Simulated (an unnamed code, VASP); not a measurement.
Two plane-wave programs on Zr2CO2

Contents of INCAR:

```
  PREC = Accurate
  ENCUT = 520
  EDIFF = 1E-6
  ISMEAR = 0
  SIGMA = 0.04
  LREAL = F
  LASPH = T
  NELM = 120
  ALGO = Normal
  ISIF = 2
  LWAVE = F
  LCHARG = F
  LDIPOL = T
  IDIPOL = 3
  DIPOL = 0.5 0.5 0.624
  GGA = PS
  IVDW = 13
  NBANDS = 28
  GGA_COMPAT = F
  NELMDL = -8
```

File KPOINTS:

```
Automatic mesh
0
Gamma
  12 12 1
```

File POSCAR:

```
Zr2CO2
1.0
    3.2016172037      0.0000000000      0.0000000000
   -1.6008086019      2.7726818316      0.0000000000
    0.0000000000      0.0000000000     25.9400000000
O Zr C
2 2 1
Direct
    0.6666666667      0.3333333333      0.5332371535
    0.3333333333      0.6666666667      0.7141650412
    0.3333333333      0.6666666667      0.5698089053
    0.6666666667      0.3333333333      0.6775233157
    0.0000000000      0.0000000000      0.6236423919
```

Input for the unnamed code:

```yaml
crystal:
  lattice:
    - [3.2016172037, 0.0, 0.0]
    - [-1.6008086019, 2.7726818316, 0.0]
    - [0.0, 0.0, 25.94]
  atoms:
    - { symbol: O, position: [0.6666666667, 0.3333333333, 0.5332371535] }
    - { symbol: Zr, position: [0.3333333333, 0.6666666667, 0.5698089053] }
    - { symbol: C, position: [0.0, 0.0, 0.6236423919] }
    - { symbol: Zr, position: [0.6666666667, 0.3333333333, 0.6775233157] }
    - { symbol: O, position: [0.3333333333, 0.6666666667, 0.7141650412] }
basis:
  ecutwfc: 420
kpoints:
  mp_grid: { grid: [12, 12, 1] }
hamiltonian:
  xc: pbesol
  dispersion: d4
  pseudopotentials: { kind: paw, paw: { folder: soft_1 } }
scf:
  occupations: { method: gaussian, width: 0.04 }
  n_extra_bands: 7
  max_iter: 160
output:
  forces: true
  eigenvalues: true
  write_density: true
  write_potential: true
  elf: true
  volumetric_format: npy
efield:
  axis: 3
  dipole_correction: true
```

Alike in both runs: task single point; functional PBEsol; dispersion D4; k mesh 12 × 12 × 1; occupations gaussian, width 0.04 eV; no spin polarisation.

```csv
,VASP,unnamed code
version,VASP 6.6.1,unnamed code
potentials or method,"VASP PAW PBE potentials, release 64 (O, Zr_sv, C), cutoff 520 eV","scalar-relativistic, plane waves, PAW"
valence electrons in the cell,40,40
```

VASP gave:

```
gap on the k mesh at the Fermi level (eV) : 0.73
least direct gap on the mesh (eV)         : 1.67
rms of the force components (eV/Å)        : 0.022
```

Question: Which values does the unnamed code return?

Answer: gap on the k mesh at the Fermi level (eV): 0.73; least direct gap on the mesh (eV): 1.68; rms of the force components (eV/Å): 0.009.

VASP's potentials were made for PBE, not for PBEsol, and the unnamed code warns of the same on its side. The unnamed code's warnings: xc potential rough in thin density.

How long it took:

- unnamed code: 16 s of wall time on 2 threads of an Arm Neoverse N1, started by `dft run input.yaml --threads 2 --pin off --max-ram 5120MiB --backend cpu --events-out ev --progress --plain --runs-dir out`.

Each time is that of a single run on a shared host, so it is rough. A run may also have computed things that aren't shown. The unnamed code was a development build. These times show the scale of the cost.
